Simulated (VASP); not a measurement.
Wanted: the native input for a VASP 6.6.1 run.

| Property | Result |
| --- | --- |
| Task | single point |
| Functional | PBE |
| Potentials or basis | VASP PAW PBE potentials, release 64 (F) |
| Cutoff | 600 eV |
| k mesh | 4 × 4 × 2 |
| Occupations | gaussian, width 0.01 eV |
| Spin | no spin polarisation |
| Dipole correction | no |
| Further INCAR settings | ALGO = Normal; EDIFF = 1e-06; NBANDS = 22 |

The structure of F lies in POSCAR:

```
F
1.0
    2.7500000000     -1.6400000000      0.0000000000
    2.7500000000      1.6400000000      0.0000000000
   -1.5360119809      0.0000000000      7.1200165312
F
4
Direct
    0.4950000000      0.4950000000      0.4000000000
    0.5050000000      0.5050000000      0.6000000000
    0.9496000000      0.9496000000      0.9004000000
    0.0504000000      0.0504000000      0.0996000000
```

One way to write it, as run:

INCAR

```
SYSTEM = F
PREC     = Accurate       ! precision mode
ENCUT    = 600            ! plane-wave cutoff, eV
EDIFF    = 1E-6           ! SCF threshold, eV
ISMEAR   = 0              ! smearing method
SIGMA    = 0.01           ! smearing width, eV
LREAL    = .FALSE.        ! projectors in reciprocal space
LASPH    = .TRUE.         ! aspherical terms in the spheres
NELM     = 120            ! most SCF steps
ALGO     = Normal         ! electronic algorithm
ISIF     = 2              ! what is computed and relaxed
LWAVE    = .FALSE.        ! write WAVECAR
LCHARG   = .FALSE.        ! write CHGCAR
GGA      = PE             ! functional
NBANDS   = 22             ! bands
GGA_COMPAT= .FALSE.
```

KPOINTS

```
regular mesh
0
G
  4 4 2
  0 0 0
```

Potentials or basis: VASP PAW PBE potentials, release 64 (F).

Launch:

```sh
$ cat potpaw_PBE.64/F/POTCAR > POTCAR
$ mpirun -np 1 vasp_std > vasp.out
```

It gave:

The pressure is -1.0 GPa and the largest force is 0.612 eV/Å. The band gap on the k mesh is 2.28 eV.

Caveat: the k points lie up to 0.56 Å⁻¹ apart.

It took 18 s on 1 thread of Intel(R) Xeon(R) Platinum 8375C CPU @ 2.90GHz (Ice Lake), with other jobs on the host, peak memory 0.19 GiB.
